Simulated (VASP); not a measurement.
# GaN (P6_3/mmc) in VASP: a series of runs

Runs on GaN. Level: r2SCAN. Tasks: single point.

All numbers are computed with VASP 6.6.1; they aren't measurements. Logs are shortened: lines on timing, memory, paths and dates and some standing lists are left out, and cuts for length are marked.

## 1. The cell of the first run

It takes space group P6_3/mmc (No. 194, hexagonal). The conventional cell has a = 2.967 Å, b = 2.967 Å, c = 5.033 Å, α = 90.00°, β = 90.00°, γ = 120.00°. Ga (site symmetry -3m) has 6 N at 2.13 Å and 2 Ga at 2.52 Å within 2.8 Å. Within 2.8 Å of N (site symmetry -6m2) lie 6 Ga at 2.13 Å.

## 2. Single point, r2SCAN

Contents of POSCAR:

```
GaN
1.0
    2.9672035366      0.0000000000      0.0000000000
   -1.4836017683      2.5696736409      0.0000000000
    0.0000000000      0.0000000000      5.0329255204
Ga N
2 2
Direct
    0.0000000000      0.0000000000      0.0000000000
    0.0000000000      0.0000000000      0.5000000000
    0.3333333333      0.6666666667      0.2500000000
    0.6666666667      0.3333333333      0.7500000000
```

Contents of INCAR.step1:

```
ALGO = Normal
EDIFF = 1E-4
ENCUT = 520
GGA = PE
ISMEAR = -1
LASPH = T
LCHARG = F
LREAL = F
LWAVE = T
NBANDS = 26
NELM = 100
PREC = Accurate
SIGMA = 0.02
```

Contents of INCAR.step2:

```
ALGO = Normal
EDIFF = 1E-6
ENCUT = 520
ISIF = 2
ISMEAR = -1
ISTART = 1
LASPH = T
LCHARG = F
LMIXTAU = T
LREAL = F
LWAVE = F
METAGGA = R2SCAN
NBANDS = 26
NELM = 100
PREC = Accurate
SIGMA = 0.02
```

Contents of KPOINTS:

```
k-points
0
Gamma
  12 12 4
```

Potentials or basis: VASP PAW PBE potentials, release 64 (Ga_d, N).

Command:

```sh
$ cat potpaw_PBE.64/Ga_d/POTCAR potpaw_PBE.64/N/POTCAR > POTCAR
$ cp INCAR.step1 INCAR
$ mpirun -np 1 vasp_std > vasp.out
$ cp INCAR.step2 INCAR
$ mpirun -np 1 vasp_std > vasp.out
```

OUTCAR:

```text
EDIFF = 1E-6
   ENCUT = 520
   ISIF = 2
   ISMEAR = -1
   ISTART = 1
   LASPH = T
   LREAL = F
   METAGGA = R2SCAN
   NELM = 100
   PREC = Accurate

 ion  position               nearest neighbor table
   1  0.000  0.000  0.000-   3 2.13   4 2.13   4 2.13   3 2.13   4 2.13   3 2.13   2 2.52   2 2.52

   2  0.000  0.000  0.500-   3 2.13   4 2.13   4 2.13   3 2.13   4 2.13   3 2.13   1 2.52   1 2.52

   3  0.333  0.667  0.250-   1 2.13   2 2.13   1 2.13   2 2.13   1 2.13   2 2.13
   4  0.667  0.333  0.750-   1 2.13   2 2.13   1 2.13   2 2.13   1 2.13   2 2.13

  LATTYP: Found a hexagonal cell.
 ALAT       =     2.9672035366
 C/A-ratio  =     1.6961847943

  Lattice vectors:

 A1 = (   2.9672035366,   0.0000000000,   0.0000000000)
 A2 = (  -1.4836017683,   2.5696736409,   0.0000000000)
 A3 = (   0.0000000000,   0.0000000000,   5.0329255204)

Analysis of symmetry for initial positions (statically):
=====================================================================
 Subroutine PRICEL returns:
 Original cell was already a primitive cell.

 Routine SETGRP: Setting up the symmetry group for a
 hexagonal supercell.

 Subroutine GETGRP returns: Found 24 space group operations
 (whereof 12 operations were pure point group operations)
 out of a pool of 24 trial point group operations.

The static configuration has the point symmetry D_3d.
 The point group associated with its full space group is D_6h.

Analysis of symmetry for dynamics (positions and initial velocities):
=====================================================================
 Subroutine PRICEL returns:
 Original cell was already a primitive cell.

 Routine SETGRP: Setting up the symmetry group for a
 hexagonal supercell.

 Subroutine GETGRP returns: Found 24 space group operations
 (whereof 12 operations were pure point group operations)
 out of a pool of 24 trial point group operations.

The dynamic configuration has the point symmetry D_3d.
 The point group associated with its full space group is D_6h.

 Subroutine INISYM returns: Found 24 space group operations
 (whereof 12 operations are pure point group operations),
 and found     1 'primitive' translations

----------------------------------------------------------------------------------------

                                     Primitive cell
[... 92 lines left out ...]
   LASPH  =      T    aspherical Exc in radial PAW
   ENCUT  =  520.0 eV  38.22 Ry    6.18 a.u.   5.52  5.52  9.36*2*pi/ulx,y,z
   NELM   =    100;   NELMIN=  2; NELMDL=  0     # of ELM steps
   EDIFF  = 0.1E-05   stopping-criterion for ELM
   LREAL  =      F    real-space projection
   EDIFFG = 0.1E-04   stopping-criterion for IOM
   NSW    =      0    number of steps for IOM
   IBRION =     -1    ionic relax: 0-MD 1-quasi-New 2-CG
   NFREE  =      0    steps in history (QN), initial steepest desc. (CG)
   ISIF   =      2    stress and relaxation
   ISYM   =      2    0-nonsym 1-usesym 2-fastsym
   POTIM  = 0.5000    time-step for ionic-motion
   TEBEG  =    0.0;   TEEND  =   0.0 temperature during run
   PSTRESS=    0.0 pullay stress
   NELECT =      36.0000    total number of electrons
   NUPDOWN=      -1.0000    fix difference up-down
   EMIN   =  10.00;   EMAX   =-10.00  energy-range for DOS
   EFERMI =   0.00;   METHOD = LEGACY
   ISMEAR =    -1;   SIGMA  =   0.02  broadening in eV -4-tet -1-fermi 0-gaus
   EFERMI_NEDOS =   21; number of points for ismear=-14 and -15
   IALGO  =     38    algorithm
   IMIX   =      4    mixing-type and parameters
     AMIX     =   0.40;   BMIX     =  1.00
     AMIX_MAG =   1.60;   BMIX_MAG =  1.00
  volume/ion in A,a.u.               =       9.59        64.74
  Fermi-wavevector in a.u.,A,eV,Ry     =   1.602607  3.028488 34.944516  2.568349
  Thomas-Fermi vector in A             =   2.699401
   LORBIT       =      0    0 simple, 1 ext, 2 COOP (PROOUT), +10 PAW based schemes
   METAGGA = R2SCAN    functional components
   LHFCALC =     F    Hartree Fock is set to
   AEXX    =    0.0000 exact exchange contribution
   IVDW    =     0    specifies the selected vdW correction
   LEPSILON=     F    determine dielectric tensor
   LRPA    =     F    only Hartree local field effects (RPA)
 non-spin polarized calculation
  energy-cutoff  :      520.00
  volume of cell :       38.37
 maximum number of plane-waves:      1053
 NGX is ok and might be reduce to    24

 number of electron      36.0000036 magnetization

 Free energy of the ion-electron system (eV)
  ---------------------------------------------------
  ext. energy  EPLUGINS =         0.00000000
  ---------------------------------------------------
  free energy    TOTEN  =       -41.36955314 eV

  energy without entropy =      -41.36955314  energy(sigma->0) =      -41.36955314

 E-fermi :   8.0398     XC(G=0): -14.0558

 val. band max:        7.5544759701   @ k =   0.1667   0.0000   0.0000
 cond. band min:       9.4327314765   @ k =   0.3333   0.3333   0.0000
 fundamental gap:      1.8782555064
 Fermi energy:         8.0397539411

 k-point     1 :       0.0000    0.0000    0.0000
  band No.  band energies     occupation
      1     -10.5358      2.00000
      2      -7.6974      2.00000
      3      -7.4752      2.00000
      4      -7.2631      2.00000
      5      -7.2630      2.00000
      6      -7.0570      2.00000
[... 685 lines left out ...]
     25      19.2608      0.00000
     26      21.5042      0.00000

 [... further k-points ...]

------------------------ aborting loop because EDIFF is reached ----------------------------------------

  FORCE on cell =-STRESS in cart. coord.  units (eV):
  Direction    XX          YY          ZZ          XY          YZ          ZX
  --------------------------------------------------------------------------------------
  -------------------------------------------------------------------------------------
  Total        0.2594898      0.2594898      0.2796006      0.0000000      0.0000000      0.0000000
  in kB       10.8339079     10.8339079     11.6735465      0.0000000      0.0000000      0.0000000
  external PRESSURE =      11.1137875 kB  Pullay stress =       0.0000000 kB

 VOLUME and BASIS-vectors are now :
 -----------------------------------------------------------------------------
  energy-cutoff  :      520.00
  volume of cell :       38.37
      direct lattice vectors                 reciprocal lattice vectors
     2.967203537  0.000000000  0.000000000     0.337017662  0.194577238  0.000000000
    -1.483601768  2.569673641  0.000000000     0.000000000  0.389154476  0.000000000
     0.000000000  0.000000000  5.032925520     0.000000000  0.000000000  0.198691595

 POSITION                                       TOTAL-FORCE (eV/Angst)
 -----------------------------------------------------------------------------------
      0.00000      0.00000      0.00000        -0.000000      0.000000      0.000000
      0.00000      0.00000      2.51646         0.000000      0.000000      0.000000
     -0.00000      1.71312      1.25823        -0.000000      0.000000     -0.000000
      1.48360      0.85656      3.77469         0.000000     -0.000000      0.000000
 -----------------------------------------------------------------------------------
    total drift:                               -0.000000      0.000000      0.000000

  FREE ENERGIE OF THE ION-ELECTRON SYSTEM (eV)
  ---------------------------------------------------
  free  energy   TOTEN  =       -41.3695531381 eV

  energy  without entropy=      -41.3695531381  energy(sigma->0) =      -41.36955314
```

OUTCAR.step1:

```text
EDIFF = 1E-4
   ENCUT = 520
   GGA = PE
   ISMEAR = -1
   LASPH = T
[... 928 lines left out ...]
      0.00000      0.00000      0.00000        -0.000000     -0.000000     -0.000000
      0.00000      0.00000      2.51646        -0.000000     -0.000000     -0.000000
     -0.00000      1.71312      1.25823         0.000000     -0.000000      0.000000
      1.48360      0.85656      3.77469        -0.000000      0.000000      0.000000
 -----------------------------------------------------------------------------------
    total drift:                               -0.000000      0.000000      0.000000

  FREE ENERGIE OF THE ION-ELECTRON SYSTEM (eV)
  ---------------------------------------------------
  free  energy   TOTEN  =       -21.8521587822 eV

  energy  without entropy=      -21.8521587822  energy(sigma->0) =      -21.85215878
```

OSZICAR.step1:

```text
N       E                     dE             d eps       ncg     rms          rms(c)
DAV:   1     0.254441368842E+03    0.25444E+03   -0.17595E+04  3446   0.266E+03
DAV:   2     0.479712647284E+01   -0.24964E+03   -0.23579E+03  3220   0.470E+02
DAV:   3    -0.244567732421E+02   -0.29254E+02   -0.28818E+02  3490   0.133E+02
DAV:   4    -0.253348944386E+02   -0.87812E+00   -0.87356E+00  3474   0.244E+01
DAV:   5    -0.253538863164E+02   -0.18992E-01   -0.18971E-01  3668   0.353E+00    0.102E+01
DAV:   6    -0.218477520625E+02    0.35061E+01   -0.85350E+00  5146   0.491E+01    0.299E+00
DAV:   7    -0.218817053055E+02   -0.33953E-01   -0.96737E-01  3210   0.798E+00    0.233E+00
DAV:   8    -0.218636632196E+02    0.18042E-01   -0.12561E-01  4484   0.405E+00    0.959E-01
DAV:   9    -0.218517468590E+02    0.11916E-01   -0.32214E-02  4396   0.322E+00    0.243E-01
DAV:  10    -0.218521837082E+02   -0.43685E-03   -0.34290E-03  3130   0.389E-01    0.131E-01
DAV:  11    -0.218521587822E+02    0.24926E-04   -0.60651E-05  2082   0.185E-01
   1 F= -.21852159E+02 E0= -.21852159E+02  d E =-.139254E-11
```

Run time: 2.4 min. Hardware: 1 thread of Intel Xeon Platinum 8488C (Sapphire Rapids), shared host; peak memory 0.19 GiB.

What came out:

```
Free energy            : -41.3696 eV
Pressure               : 1.1 GPa
Band gap on the k mesh : 1.88 eV (least direct gap 2.27 eV)
```

Stress tensor (GPa, compression positive):
```
1.08 0.00 0.00
0.00 1.08 0.00
0.00 0.00 1.17
```

Caveat: the PAW data sets were made with another functional, which shifts forces and pressure a little.

## 3. Single point, r2SCAN

POSCAR is that of step 2.

Contents of INCAR.step1:

```
SYSTEM = GaN
ALGO = Normal
EDIFF = 1E-4
ENCUT = 520
GGA = PE
ISMEAR = 0
LASPH = .TRUE.
LCHARG = .FALSE.
LREAL = .FALSE.
LWAVE = .TRUE.
NBANDS = 26
NELM = 60
PREC = Accurate
SIGMA = 0.01
```

Contents of INCAR.step2:

```
SYSTEM = GaN
ALGO = Normal
EDIFF = 1E-6
ENCUT = 520
ISIF = 2
ISMEAR = 0
ISTART = 1
LASPH = .TRUE.
LCHARG = .FALSE.
LMIXTAU = .TRUE.
LREAL = .FALSE.
LWAVE = .FALSE.
METAGGA = R2SCAN
NBANDS = 26
NELM = 60
PREC = Accurate
SIGMA = 0.01
```

Contents of KPOINTS:

```
k-points
0
G
  12 12 6
  0 0 0
```

Potentials or basis: VASP PAW PBE potentials, release 64 (Ga_d, N).

Command:

```sh
$ cat potpaw_PBE.64/Ga_d/POTCAR potpaw_PBE.64/N/POTCAR > POTCAR
$ cp INCAR.step1 INCAR
$ mpirun -np 1 vasp_std > vasp.out
$ cp INCAR.step2 INCAR
$ mpirun -np 1 vasp_std > vasp.out
```

Run time: 3.4 min. Hardware: 1 thread of Intel Xeon Platinum 8488C (Sapphire Rapids), shared host; peak memory 0.2 GiB.

It converged, with:

* Free energy: -41.3693 eV
* Pressure: 1.1 GPa
* Band gap on the k mesh: 1.88 eV (least direct gap 2.27 eV)

Levels at points of the mesh, in eV from the valence-band top:
| k point | band 15 | band 16 | band 17 | band 18 | band 19 | band 20 | band 21 | band 22 |
| --- | --- | --- | --- | --- | --- | --- | --- | --- |
| (0.00, 0.00, 0.00) | -0.57 | -0.57 | -0.12 | -0.12 | 2.15 | 5.20 | 10.19 | 11.21 |
| (0.50, 0.00, 0.00) | -5.12 | -2.96 | -2.77 | -0.26 | 4.17 | 5.62 | 5.78 | 9.63 |
| (0.00, 0.00, 0.50) | -0.31 | -0.31 | -0.31 | -0.31 | 4.93 | 4.93 | 10.07 | 10.07 |
| (0.50, 0.00, 0.50) | -2.26 | -2.26 | -1.78 | -1.78 | 3.55 | 3.55 | 8.67 | 8.67 |

Caveat: the PAW data sets were made with another functional, which shifts forces and pressure a little.
